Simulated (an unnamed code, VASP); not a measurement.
**HfMg2: VASP beside the unnamed code**

```
Mg Hf
1.0
     0.00000    3.03064    3.03064
     3.03064    0.00000    3.03064
     3.03064    3.03064    0.00000
Mg Hf
2 1
Direct
  0.25000 0.25000 0.25000
  0.75000 0.75000 0.75000
  0.00000 0.00000 0.00000
```

Alike in both runs: task relaxation of cell and atoms; functional PBE; k mesh 6 × 6 × 6; occupations gaussian, width 0.1 eV; no spin polarisation.

|  | VASP | unnamed code |
| --- | --- | --- |
| version | VASP 6.6.1 | unnamed code |
| potentials or method | VASP PAW PBE potentials, release 64 (Mg, Hf_pv) | scalar-relativistic, plane waves, PAW |
| plane-wave cutoff (eV) | 600 | 420 |
| valence electrons in the cell | 14 | 46 |

```tsv
	VASP	unnamed code	unnamed code less VASP
gap on the k mesh at the Fermi level, each at its own relaxed structure (eV)	none	none	-
relaxed volume (Å³/atom)	27.87	27.81	-0.065
relaxed length of the cell vector where the two differ most in proportion (Å)	4.908	4.905	-0.0038
```

A gap of «none» marks a metal or a gap that the smearing closes. VASP's potentials hold 14 valence electrons a cell and the unnamed code's 46, so a difference there can come from the potentials and not from the codes.

Neither program's run includes spin-orbit coupling. Noted on VASP's run: the volume moved by over 15 %.

How long it took:

- unnamed code: 22 s of wall time on 1 thread of an Intel Xeon at 2.7 GHz, started by `dft run input.yaml --threads 1 --pin off --max-ram 2560MiB --backend cpu --events-out ev --progress --plain --runs-dir out`.

Each run was timed once on a host shared with other jobs, which can slow it. The unnamed code's time covers its whole relaxation, of 8 steps. The unnamed code was a development build.
